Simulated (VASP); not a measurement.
# WS2 (Tungstenite) (P6_3/mmc) in VASP: further runs, part 2 of 2

VASP 6.6.1. The steps go on from the part before.

## (3) Relaxation of cell and atoms, PBEsol

This run uses another cell than the first one, of 17.43 Å³/atom, 0.962 times its volume.

File INCAR:

```
SYSTEM = WS2
ALGO     = Normal         ! electronic algorithm
EDIFF    = 1E-6           ! SCF threshold, eV
EDIFFG   = -0.005         ! ionic threshold
ENCUT    = 600            ! plane-wave cutoff, eV
GGA      = PS             ! functional
IBRION   = 2              ! ionic algorithm
ISIF     = 3              ! what is computed and relaxed
ISMEAR   = 0              ! smearing method
LASPH    = .TRUE.         ! aspherical terms in the spheres
LCHARG   = .FALSE.        ! write CHGCAR
LREAL    = .FALSE.        ! projectors in reciprocal space
LWAVE    = .FALSE.        ! write WAVECAR
NELM     = 100            ! most SCF steps
NSW      = 70             ! ionic steps
PREC     = Accurate       ! precision mode
SIGMA    = 0.02           ! smearing width, eV
```

File KPOINTS:

```
k-points
0
G
  12 12 4
  0 0 0
```

File POSCAR:

```
WS2
1.0
    3.1537892984      0.0000000000      0.0000000000
   -1.5768946492      2.7312616506      0.0000000000
    0.0000000000      0.0000000000     12.1432922937
W S
2 4
Direct
    0.3333333333      0.6666666667      0.2500000000
    0.6666666667      0.3333333333      0.7500000000
    0.3333333333      0.6666666667      0.6203061927
    0.6666666667      0.3333333333      0.1203061927
    0.3333333333      0.6666666667      0.8796938073
    0.6666666667      0.3333333333      0.3796938073
```

Potentials or basis: VASP PAW PBE potentials, release 64 (W_sv, S).

On the command line:

```
$ cat potpaw_PBE.64/W_sv/POTCAR potpaw_PBE.64/S/POTCAR > POTCAR
$ mpirun -np 1 vasp_std > vasp.out
```

OUTCAR:

```text
SYSTEM = WS2
   EDIFF = 1E-6
   EDIFFG = -0.005
   ENCUT = 600
   GGA = PS
   IBRION = 2
   ISIF = 3
   ISMEAR = 0
   LASPH = .TRUE.
   LREAL = .FALSE.
   NELM = 100
   NSW = 70
   PREC = Accurate

 ion  position               nearest neighbor table
   1  0.333  0.667  0.250-   4 2.41   6 2.41   4 2.41   6 2.41   4 2.41   6 2.41
   2  0.667  0.333  0.750-   3 2.41   5 2.41   3 2.41   5 2.41   3 2.41   5 2.41
   3  0.333  0.667  0.620-   2 2.41   2 2.41   2 2.41
   4  0.667  0.333  0.120-   1 2.41   1 2.41   1 2.41
   5  0.333  0.667  0.880-   2 2.41   2 2.41   2 2.41
   6  0.667  0.333  0.380-   1 2.41   1 2.41   1 2.41

  LATTYP: Found a hexagonal cell.
 ALAT       =     3.1537892984
 C/A-ratio  =     3.8503816028

  Lattice vectors:

 A1 = (   3.1537892984,   0.0000000000,   0.0000000000)
 A2 = (  -1.5768946492,   2.7312616506,   0.0000000000)
 A3 = (   0.0000000000,   0.0000000000,  12.1432922937)

Analysis of symmetry for initial positions (statically):
=====================================================================
 Subroutine PRICEL returns:
 Original cell was already a primitive cell.

 Routine SETGRP: Setting up the symmetry group for a
 hexagonal supercell.

 Subroutine GETGRP returns: Found 24 space group operations
 (whereof 12 operations were pure point group operations)
[... 293 lines left out ...]

[... ionic steps 4 to 31 ...]

--------------------------------------- Ionic step       32  -------------------------------------------

 number of electron      52.0000001 magnetization

------------------------ aborting loop because EDIFF is reached ----------------------------------------
[... 75 lines left out ...]
--------------------------------------- Ionic step       34  -------------------------------------------

 number of electron      52.0000001 magnetization

 Free energy of the ion-electron system (eV)
  ---------------------------------------------------
  ext. energy  EPLUGINS =         0.00000000
  ---------------------------------------------------
  free energy    TOTEN  =       -50.55512333 eV

  energy without entropy =      -50.55512333  energy(sigma->0) =      -50.55512333

 E-fermi :   7.2102     XC(G=0): -10.9495

 val. band max:        6.9774145995   @ k =   0.0000   0.0000   0.0000
 cond. band min:       8.0859607535   @ k =   0.1667   0.1667   0.0000
 fundamental gap:      1.1085461540
 Fermi energy:         7.2102129815

 k-point     1 :       0.0000    0.0000    0.0000
  band No.  band energies     occupation
      1     -67.4468      2.00000
      2     -67.4468      2.00000
      3     -31.7241      2.00000
      4     -31.7241      2.00000
      5     -31.5303      2.00000
      6     -31.5303      2.00000
[... 805 lines left out ...]
     30       9.3299      0.00000
     31      10.0539      0.00000

 [... further k-points ...]

------------------------ aborting loop because EDIFF is reached ----------------------------------------

  FORCE on cell =-STRESS in cart. coord.  units (eV):
  Direction    XX          YY          ZZ          XY          YZ          ZX
  --------------------------------------------------------------------------------------
  -------------------------------------------------------------------------------------
  Total        0.0197241      0.0197241     -0.0243273      0.0000000     -0.0000000      0.0000000
  in kB        0.2906046      0.2906046     -0.3584248      0.0000000     -0.0000000      0.0000000
  external PRESSURE =       0.0742615 kB  Pullay stress =       0.0000000 kB
[... 21 lines left out ...]
  FREE ENERGIE OF THE ION-ELECTRON SYSTEM (eV)
  ---------------------------------------------------
  free  energy   TOTEN  =       -50.5551233289 eV

  energy  without entropy=      -50.5551233289  energy(sigma->0) =      -50.55512333

 reached required accuracy - stopping structural energy minimisation
```

OSZICAR:

```text
N       E                     dE             d eps       ncg     rms          rms(c)
DAV:   1     0.549981152041E+03    0.54998E+03   -0.31041E+04  3806   0.187E+03
DAV:   2    -0.148870212506E+02   -0.56487E+03   -0.55257E+03  4135   0.479E+02
DAV:   3    -0.521616810687E+02   -0.37275E+02   -0.36879E+02  4529   0.108E+02
DAV:   4    -0.530958351776E+02   -0.93415E+00   -0.93150E+00  4308   0.176E+01
[... 274 lines left out ...]
DAV:   1    -0.505552122229E+02   -0.90998E-04   -0.31532E-03  3633   0.407E-01    0.795E-02
DAV:   2    -0.505551383921E+02    0.73831E-04   -0.51795E-04  3892   0.151E-01    0.445E-02
DAV:   3    -0.505551278571E+02    0.10535E-04   -0.27900E-05  3631   0.290E-02    0.170E-02
DAV:   4    -0.505551233925E+02    0.44646E-05   -0.12770E-05  3672   0.165E-02    0.873E-03
DAV:   5    -0.505551233289E+02    0.63545E-07   -0.13724E-06  2473   0.893E-03
  34 F= -.50555123E+02 E0= -.50555123E+02  d E =-.157104E-04
```

It took 42 min on 1 thread of Intel Xeon Platinum 8488C (Sapphire Rapids), shared host; peak memory 0.4 GiB.

What came out:

* Free energy: -50.5551 eV
* Relaxed volume: 18.12 Å³/atom
* Relaxed cell: a = 3.147 Å, b = 3.147 Å, c = 12.682 Å, α = 90.00°, β = 90.00°, γ = 120.00°
* Space group after relaxing (to 0.05 Å): P6_3/mmc (No. 194)
* Energy gained by relaxing: 4.2 meV/atom
* Ionic steps: 34
* Pressure after relaxing: 0.0 GPa
* Band gap on the k mesh: 1.11 eV, indirect (least direct gap 1.87 eV)

Forces on the atoms (eV/Å):
```
W    0.000  0.000  0.000
W    0.000  0.000  0.000
S    0.000  0.000  0.003
S    0.000  0.000  0.003
S    0.000  0.000 -0.003
S    0.000  0.000 -0.003
```

Step by step:
```
step  energy change (eV)  largest force (eV/Å)  pressure (GPa)  volume (Å³)
   1              0.0000                0.2441           -1.00       104.60
   2              0.0089                0.2511            3.08       102.96
   3             -0.0041                0.0695            0.43       104.00
   4             -0.0079                0.0759            0.42       104.31
   5             -0.0153                0.0933            0.42       105.22
   6             -0.0157                0.1280            0.61       107.02
   7             -0.0177                0.1060            0.53       106.16
   8             -0.0204                0.0969            0.29       106.65
   9             -0.0243                0.0684           -0.36       108.13
  10             -0.0243                0.0658           -0.42       108.27
  11             -0.0247                0.0323            0.17       108.19
  12             -0.0248                0.0034            0.00       108.21
  13             -0.0248                0.0013           -0.01       108.22
  14             -0.0249                0.0000            0.01       108.20
  15             -0.0249                0.0051            0.12       108.17
  16             -0.0249                0.0037            0.09       108.18
  17             -0.0249                0.0019            0.06       108.19
  18             -0.0249                0.0028            0.07       108.19
  19             -0.0249                0.0034            0.08       108.18
  20             -0.0249                0.0171           -0.02       108.26
  21             -0.0249                0.0162           -0.02       108.25
  22             -0.0249                0.0138           -0.01       108.24
  23             -0.0250                0.0110            0.01       108.28
  24             -0.0250                0.0030           -0.01       108.38
  25             -0.0250                0.0132           -0.02       108.60
  26             -0.0250                0.0035           -0.03       108.47
  27             -0.0250                0.0008           -0.02       108.43
  28             -0.0250                0.0014            0.00       108.46
  29             -0.0251                0.0043            0.04       108.52
  30             -0.0251                0.0088            0.10       108.66
  31             -0.0251                0.0080            0.09       108.63
  32             -0.0251                0.0033            0.06       108.68
  33             -0.0251                0.0063           -0.01       108.78
  34             -0.0251                0.0026            0.01       108.74
```

Final structure:
```
W S
1.0
     3.14661    0.00000    0.00000
    -1.57330    2.72504    0.00000
     0.00000    0.00000   12.68205
W S
2 4
Direct
  0.33333 0.66667 0.25000
  0.66667 0.33333 0.75000
  0.33333 0.66667 0.62632
  0.66667 0.33333 0.12632
  0.33333 0.66667 0.87368
  0.66667 0.33333 0.37368
```

Caveat: the PAW data sets were made with another functional, which shifts forces and pressure a little; spin-orbit coupling is left out, which moves the levels of the heavy elements; this functional lacks dispersion, which binds the layers, so the pressure and a relaxed spacing across them are unreliable. Zero-point motion and thermal expansion aren't in these numbers.
